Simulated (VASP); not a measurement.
A run of VASP 6.6.1:

The input INCAR:

```
PREC     = Accurate       # precision mode
ENCUT    = 520            # plane-wave cutoff, eV
EDIFF    = 1E-6           # SCF threshold, eV
ISMEAR   = -1             # smearing method
SIGMA    = 0.05           # smearing width, eV
LREAL    = Auto         
LASPH    = True           # aspherical terms in the spheres
NELM     = 80             # most SCF steps
ALGO     = Normal         # electronic algorithm
ISIF     = 2              # what is computed and relaxed
LWAVE    = False          # write WAVECAR
LCHARG   = True           # write CHGCAR
GGA      = PS             # functional
LELF     = True           # ELF
LVHAR    = True         
NELECT   = 322.0        
ISYM     = 0            
NBANDS   = 200            # bands
```

Contents of KPOINTS:

```
Automatic mesh
0
Gamma
  1 1 1
  0.25 0.25 0.25
```

POSCAR

```
Li33F32
1.0
    8.0151850000      0.0000000000      0.0000000000
    0.0000000000      8.0151850000      0.0000000000
    0.0000000000      0.0000000000      8.0151850000
F Li
32 33
Direct
    0.2523290000      0.0022760000      0.0029280000
    0.2504790000      0.9987090000      0.5038680000
    0.2504930000      0.5032160000      0.9993650000
    0.2517460000      0.5019490000      0.5025800000
    0.7515910000      0.0021230000      0.0027790000
    0.7514520000      0.0022450000      0.5020540000
    0.7514450000      0.5013950000      0.0029020000
    0.7549840000      0.5032070000      0.5038530000
    0.0021180000      0.2524850000      0.0029280000
    0.9985550000      0.2506350000      0.5038670000
    0.0019660000      0.7517470000      0.0027790000
    0.0020870000      0.7516100000      0.5020540000
    0.5030600000      0.2506490000      0.9993650000
    0.5017780000      0.2519080000      0.5025710000
    0.5012390000      0.7516010000      0.0029000000
    0.5030500000      0.7551390000      0.5038540000
    0.0021130000      0.0022700000      0.2531410000
    0.0019750000      0.0021320000      0.7524010000
    0.9985660000      0.5032110000      0.2512840000
    0.0020920000      0.5013990000      0.7522630000
    0.5030550000      0.9987220000      0.2512840000
    0.5012440000      0.0022490000      0.7522620000
    0.5017540000      0.5019140000      0.2525850000
    0.5030710000      0.5032270000      0.7557550000
    0.2518450000      0.2520040000      0.2526640000
    0.2504850000      0.2506420000      0.7557510000
    0.2504740000      0.7551030000      0.2512830000
    0.2523210000      0.7516230000      0.7522720000
    0.7549450000      0.2506320000      0.2512840000
    0.7514640000      0.2524780000      0.7522700000
    0.7514490000      0.7516070000      0.2531400000
    0.7515790000      0.7517360000      0.7523820000
    0.0012560000      0.0014120000      0.0020680000
    0.9964870000      0.9966450000      0.5032470000
    0.9965020000      0.5025920000      0.9973050000
    0.9994600000      0.5032960000      0.5039440000
    0.5024370000      0.9966570000      0.9973050000
    0.5031450000      0.9996170000      0.5039510000
    0.5031440000      0.5033010000      0.0002510000
    0.3768360000      0.3770000000      0.3776860000
    0.2504140000      0.2505710000      0.0002560000
    0.2231150000      0.2232650000      0.5311530000
    0.2511150000      0.7572000000      0.9973260000
    0.2503880000      0.7542350000      0.5039510000
    0.7570420000      0.2512720000      0.9973270000
    0.7540760000      0.2505460000      0.5039480000
    0.7523030000      0.7524600000      0.0020630000
    0.7570640000      0.7572200000      0.5032470000
    0.2504090000      0.9996030000      0.2512200000
    0.2511250000      0.9966670000      0.7578620000
    0.2231530000      0.5304890000      0.2239400000
    0.2504010000      0.5033080000      0.7548690000
    0.7570380000      0.9966700000      0.2519350000
    0.7523090000      0.0014120000      0.7531210000
    0.7540760000      0.5032910000      0.2511970000
    0.7570630000      0.5025860000      0.7578680000
    0.9994470000      0.2505640000      0.2512200000
    0.9965100000      0.2512820000      0.7578610000
    0.9965130000      0.7571950000      0.2519350000
    0.0012540000      0.7524640000      0.7531200000
    0.5303290000      0.2233090000      0.2239450000
    0.5031500000      0.2505580000      0.7548680000
    0.5031340000      0.7542320000      0.2511980000
    0.5024280000      0.7572190000      0.7578670000
    0.5304830000      0.5306390000      0.5312250000
```

Potentials or basis: VASP PAW PBE potentials, release 64 (F, Li_sv).

The run is started by

```console
$ cat potpaw_PBE.64/F/POTCAR potpaw_PBE.64/Li_sv/POTCAR > POTCAR
$ mpirun -np 1 vasp_std > vasp.out
```

Hardware: 1 thread of Intel(R) Xeon(R) Platinum 8488C (Sapphire Rapids), on a shared host.

Question: How long does it take, and how much memory?

Answer: Wall time 13 min on 1 thread of Intel(R) Xeon(R) Platinum 8488C (Sapphire Rapids), on a shared host, peak memory 0.6 GiB. Counts: scf iterations 16, k points 4.
